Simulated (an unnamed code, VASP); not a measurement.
**Two plane-wave programs on Zr2NbN3**

```
CELL_PARAMETERS angstrom
5.42940 0.00000 0.00000
-2.71470 4.70200 0.00000
0.00000 0.00000 3.04819
ATOMIC_POSITIONS crystal
Zr 0.33333 0.66667 0.00000
Zr 0.66667 0.33333 0.00000
Nb 0.00000 0.00000 0.50000
N 0.50000 0.00000 0.50000
N 0.00000 0.50000 0.50000
N 0.50000 0.50000 0.50000
```

Alike in both runs: functional PBE; k mesh 6 × 6 × 6; occupations gaussian, width 0.1 eV; no spin polarisation.

The unnamed code relaxed the structure, and its values are those at the end. VASP's run is a single point on that final structure, the one shown.

|  | VASP | unnamed code |
| --- | --- | --- |
| version | VASP 6.6.1 | unnamed code |
| potentials or method | VASP PAW PBE potentials, release 64 (Zr_sv, Nb_sv, N) | scalar-relativistic, plane waves, PAW |
| plane-wave cutoff (eV) | 520 | 420 |
| valence electrons in the cell | 52 | 52 |

VASP gave:

- gap on the k mesh at the Fermi level (eV): none
- pressure (GPa): 0.0

Question: Estimate the unnamed code's values.

Answer: gap on the k mesh at the Fermi level (eV): none; pressure (GPa): -0.1.

A gap of «none» marks a metal or a gap that the smearing closes.

How long it took:

- unnamed code: 24 s of wall time on 1 thread of an Intel Xeon Platinum 8175M (Skylake/Cascade Lake), started by `dft run input.yaml --threads 1 --pin off --max-ram 2560MiB --backend cpu --events-out ev --progress --plain --runs-dir out`.

Each run was timed once on a shared host, so it is rough. The unnamed code's time covers its whole relaxation, of 4 steps. The unnamed code was a development build.
